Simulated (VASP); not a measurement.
Ba2Cd, 3 atoms in the cell. The structure is tetragonal, space group I4/mmm (No. 139). Conventional cell: a = 4.272 Å, b = 4.272 Å, c = 14.896 Å, α = 90.00°, β = 90.00°, γ = 90.00°. Within 4.7 Å of Ba (site symmetry 4mm) lie 4 Cd at 3.59 Å and 9 Ba at 3.87 to 4.68 Å. Cd (site symmetry 4/mmm) has 8 Ba at 3.59 Å and 4 Cd at 4.27 Å within 4.7 Å.  This cell differs from its parent crystal: zz strain of -2 %.

* Program: VASP 6.6.1
* Task: single point
* Functional: PBEsol
* Potentials or basis: VASP PAW PBE potentials, release 64 (Ba_sv, Cd)
* Cutoff: 520 eV
* k mesh: 14 × 14 × 14
* Occupations: fermi-dirac, width 0.05 eV
* Spin: no spin polarisation
* Dipole correction: no
* Further INCAR settings: ALGO = Normal; EDIFF = 1e-07; NBANDS = 23

Potentials or basis: VASP PAW PBE potentials, release 64 (Ba_sv, Cd).

Command:

```bash
$ cat potpaw_PBE.64/Ba_sv/POTCAR potpaw_PBE.64/Cd/POTCAR > POTCAR
$ mpirun -np 1 vasp_std > vasp.out
```

Hardware: 1 thread of Intel Xeon 8259CL, with other jobs on the host.

Task: Estimate the wall time of this run.

Result: Wall time 49 min on 1 thread of Intel Xeon 8259CL, with other jobs on the host, peak memory 1 GiB. Counts: scf iterations 13, k points 244.
